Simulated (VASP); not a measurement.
Wanted: the native input for a VASP 6.6.1 run.

```
Task                   : single point
Functional             : PBE
Potentials or basis    : VASP PAW PBE potentials, release 64 (Te)
Cutoff                 : 520 eV
k mesh                 : 6 × 6 × 4
Occupations            : gaussian, width 0.1 eV
Spin                   : no spin polarisation
Dipole correction      : no
Further INCAR settings : ALGO = Normal; EDIFF = 1e-06; NBANDS = 23
```

The structure of Te lies in POSCAR:

```
Te
1.0
    5.4051458000      0.0000000000      0.0000000000
   -2.7025729000      4.6809935700      0.0000000000
    0.0000000000      0.0000000000      6.7042411000
Te
5
Direct
    0.6666666700      0.3333333300      0.7422698000
    0.6666666700      0.3333333300      0.2577302000
    0.0000000000      0.0000000000      0.0000000000
    0.0000000000      0.0000000000      0.5000000000
    0.3333333300      0.6666666700      0.0000000000
```

The input as run:

INCAR

```
SYSTEM = Te
PREC = Accurate ; ENCUT = 520
EDIFF = 1E-6 ; ISMEAR = 0
SIGMA = 0.1 ; LREAL = .FALSE.
LASPH = .TRUE. ; NELM = 60
ALGO = Normal ; ISIF = 2
LWAVE = .FALSE. ; LCHARG = .FALSE.
GGA = PE ; NBANDS = 23
```

KPOINTS

```
Automatic mesh
0
G
  6 6 4
  0 0 0
```

Potentials or basis: VASP PAW PBE potentials, release 64 (Te).

Launch:

```bash
$ cat potpaw_PBE.64/Te/POTCAR > POTCAR
$ mpirun -np 1 vasp_std > vasp.out
```

Results of the run:

* Pressure: -2.3 GPa
* Largest force: 0.129 eV/Å
* Band gap on the k mesh: zero (bands 15 and 16 overlap by 1.63 eV)

Caveat: spin-orbit coupling is left out, which moves the levels of the heavy elements.

Wall time 47 s on 1 thread of AMD EPYC 9R45 (Zen 5) (shared host), peak memory 0.24 GiB.
